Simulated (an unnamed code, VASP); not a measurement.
**Two plane-wave programs on Hf4F3**

```
Hf F
1.0
     3.18686    0.00000    0.00000
    -1.59343    2.75990    0.00000
     0.00000    0.00000   13.76484
Hf F
4 3
Cartesian
  1.5934 0.9200 12.0165
  0.0000 1.8399 1.7484
  1.5934 0.9200 4.1413
  0.0000 1.8399 9.6235
  0.0000 0.0000 0.0000
  0.0000 1.8399 5.5352
  1.5934 0.9200 8.2296
```

Alike in both runs: task relaxation of cell and atoms; functional PBE; k mesh 12 × 12 × 4; occupations gaussian, width 0.1 eV; no spin polarisation.

```csv
,VASP,unnamed code
version,VASP 6.6.1,unnamed code
potentials or method,"VASP PAW PBE potentials, release 64 (Hf_pv, F)","scalar-relativistic, plane waves, PAW"
plane-wave cutoff (eV),600,420
valence electrons in the cell,61,125
```

|  | VASP | unnamed code | unnamed code less VASP |
| --- | --- | --- | --- |
| gap on the k mesh at the Fermi level, each at its own relaxed structure (eV) | none | none | - |
| relaxed volume (Å³/atom) | 17.16 | 17.64 | +0.482 |
| relaxed length of the cell vector where the two differ most in proportion (Å) | 13.748 | 14.094 | +0.3460 |

A gap of «none» marks a metal or a gap that the smearing closes. VASP's potentials hold 61 valence electrons a cell and the unnamed code's 125, so a difference there can come from the potentials and not from the codes.

Spin-orbit coupling is off throughout.

Cost of the runs:

|  | VASP | unnamed code |
| --- | --- | --- |
| wall time | not given | 119 s |
| run on | 1 core | 1 thread |
| processor | Intel Xeon Platinum 8124M (Skylake/Cascade Lake) | AMD EPYC 9R45 (Zen 5) |
| launch command | `mpirun -np 1 vasp_std > vasp.out` | `dft run input.yaml --threads 1 --pin off --max-ram 2560MiB --backend cpu --events-out ev --progress --plain --runs-dir out` |

Each time is that of a single run on a host shared with other jobs, which can slow it. The unnamed code's time covers its whole relaxation, of 10 steps. The unnamed code was a development build. These times show the scale of the cost.
